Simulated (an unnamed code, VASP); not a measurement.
**MgS: VASP beside the unnamed code**

The input INCAR:

```
SYSTEM = MgS
  PREC = Accurate
  ENCUT = 520
  EDIFF = 1E-7
  ISMEAR = 0
  SIGMA = 0.02
  LREAL = .FALSE.
  LASPH = .TRUE.
  NELM = 120
  ALGO = Normal
  ISIF = 2
  LWAVE = .FALSE.
  LCHARG = .FALSE.
  IBRION = 2
  NSW = 60
  EDIFFG = -0.002
  GGA_COMPAT = .FALSE.
  NELMIN = 4
```

File KPOINTS:

```
Automatic mesh
0
G
  6 6 6
  0 0 0
```

The input POSCAR:

```
MgS
1.0
    0.0000000000      2.8248987398      2.7685633895
    2.8248987398      0.0000000000      2.7685633895
    2.8248987398      2.8248987398      0.0000000000
Mg S
1 1
Direct
    0.0000000000      0.0000000000      0.0000000000
    0.2500000000      0.2500000000      0.2500000000
```

Input for the unnamed code:

```yaml
crystal:
  lattice:
    - [0.0, 2.8248987351, 2.76856339]
    - [2.8248987351, 0.0, 2.76856339]
    - [2.8248987351, 2.8248987351, 0.0]
  atoms:
    - { symbol: Mg, position: [0.0, 0.0, 0.0] }
    - { symbol: S, position: [0.25, 0.25, 0.25] }
basis:
  ecutwfc: 420
kpoints:
  mp_grid: { grid: [6, 6, 6] }
hamiltonian:
  xc: lda
  pseudopotentials: { kind: paw, paw: { folder: soft_1 } }
scf:
  occupations: { method: gaussian, width: 0.02 }
output:
  forces: true
  stress: true
  eigenvalues: true
relax:
  adjacent_minimum: "off"
  f_tol: 0.002
  max_steps: 40
```

Change from the starting cell: strained cell.

Alike in both runs: task relaxation of the atoms; functional LDA; k mesh 6 × 6 × 6; occupations gaussian, width 0.02 eV; no spin polarisation.

```csv
,VASP,unnamed code
version,VASP 6.6.1,unnamed code
potentials or method,"VASP PAW LDA potentials, release 64 (Mg, S), cutoff 520 eV","scalar-relativistic, plane waves, PAW"
valence electrons in the cell,8,16
```

|  | VASP | unnamed code | unnamed code less VASP |
| --- | --- | --- | --- |
| gap on the k mesh at the Fermi level, each at its own relaxed structure (eV) | 3.29 | 3.28 | -0.012 |

LDA's correlation is that of Perdew and Zunger in VASP and of Perdew and Wang (1992) in the unnamed code. VASP's potentials hold 8 valence electrons a cell and the unnamed code's 16, so a difference there can come from the potentials and not from the codes. The unnamed code's warnings: stress scf threshold loose.

Noted on VASP's run: the relaxation stopped at its first step, so nothing moved.

Time and hardware:

|  | VASP | unnamed code |
| --- | --- | --- |
| wall time | not given | 0.82 s |
| run on | 1 core | 4 threads |
| processor | Intel Xeon 8259CL | Arm Neoverse V1 |
| launch command | `mpirun -np 1 vasp_std > vasp.out` | `dft run input.yaml --threads 4 --pin off --max-ram 10240MiB --backend cpu --events-out ev --progress --plain --runs-dir out` |

Each run was timed once on a shared host, so it is rough. The unnamed code's time covers its whole relaxation. The unnamed code was a development build.
